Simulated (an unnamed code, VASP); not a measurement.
**Sr4Ta2O: VASP beside the unnamed code**

Contents of INCAR:

```
SYSTEM = Sr4Ta2O
  PREC = Accurate
  ENCUT = 600
  EDIFF = 1E-6
  ISMEAR = 0
  SIGMA = 0.2
  LREAL = .False.
  LASPH = .True.
  NELM = 60
  ALGO = Normal
  ISIF = 3
  LWAVE = .False.
  LCHARG = .False.
  GGA = PE
  IBRION = 2
  NSW = 36
  EDIFFG = -0.08
```

File KPOINTS:

```
regular mesh
0
Gamma
  5 5 2
  0 0 0
```

POSCAR

```
Sr4Ta2O
1.0
    3.4000000000      0.0000000000      0.0000000000
    0.0000000000      3.4000000000      0.0000000000
    0.0000000000      0.0000000000     13.6000000000
Sr Ta O
4 2 1
Direct
    0.5000000000      0.5000000000      0.0000000000
    0.0000000000      0.0000000000      0.1800000000
    0.0000000000      0.0000000000      0.5850000000
    0.5000000000      0.5000000000      0.3850000000
    0.0000000000      0.0000000000      0.8550000000
    0.5000000000      0.5000000000      0.7500000000
    0.0000000000      0.0000000000      0.0000000000
```

Input for the unnamed code:

```yaml
crystal:
  lattice:
    - [3.4, 0.0, 0.0]
    - [0.0, 3.4, 0.0]
    - [0.0, 0.0, 13.6]
  atoms:
    - { symbol: Sr, position: [0.5, 0.5, 0.0] }
    - { symbol: Sr, position: [0.0, 0.0, 0.18] }
    - { symbol: Sr, position: [0.0, 0.0, 0.585] }
    - { symbol: Sr, position: [0.5, 0.5, 0.385] }
    - { symbol: Ta, position: [0.0, 0.0, 0.855] }
    - { symbol: Ta, position: [0.5, 0.5, 0.75] }
    - { symbol: O, position: [0.0, 0.0, 0.0] }
basis:
  ecutwfc: 420
kpoints:
  mp_grid: { grid: [5, 5, 2] }
hamiltonian:
  xc: pbe
scf:
  occupations: { method: gaussian, width: 0.2 }
  lower_state_search: "off"
output:
  forces: true
  stress: true
  eigenvalues: true
relax:
  adjacent_minimum: "off"
  f_tol: 0.08
  max_steps: 16
  cell: { stress_tol: 0.8 }
```

Alike in both runs: task relaxation of cell and atoms; functional PBE; k mesh 5 × 5 × 2; occupations gaussian, width 0.2 eV; no spin polarisation.

|  | VASP | unnamed code |
| --- | --- | --- |
| version | VASP 6.6.1 | unnamed code |
| potentials or method | VASP PAW PBE potentials, release 64 (Sr_sv, Ta_pv, O), cutoff 600 eV | scalar-relativistic, plane waves, PAW |
| valence electrons in the cell | 68 | 72 |

|  | VASP | unnamed code | unnamed code less VASP |
| --- | --- | --- | --- |
| gap on the k mesh at the Fermi level, each at its own relaxed structure (eV) | none | none | - |
| relaxed volume (Å³/atom) | 30.08 | 29.53 | -0.547 |
| relaxed length of the cell vector where the two differ most in proportion (Å) | 15.001 | 14.862 | -0.1391 |

A gap of «none» marks a metal or a gap that the smearing closes. VASP's potentials hold 68 valence electrons a cell and the unnamed code's 72, so a difference there can come from the potentials and not from the codes.

The k mesh is coarse, so the values compare programs but aren't converged. Spin-orbit coupling is off throughout. Noted on VASP's run: the volume moved by over 15 %.

Time and hardware:

|  | VASP | unnamed code |
| --- | --- | --- |
| wall time | not given | 34 s |
| run on | 1 core | 1 thread |
| processor | Intel Xeon 6975P-C (Granite Rapids) | Intel Xeon 6975P-C (Granite Rapids) |
| launch command | `mpirun -np 1 vasp_std > vasp.out` | `dft run input.yaml --threads 1 --pin off --max-ram 2560MiB --backend cpu --events-out ev --progress --plain --runs-dir out` |

Each time is that of a single run on a host shared with other jobs, which can slow it. The unnamed code's time covers its whole relaxation, of 7 steps. The unnamed code was a development build. These times show the scale of the cost.
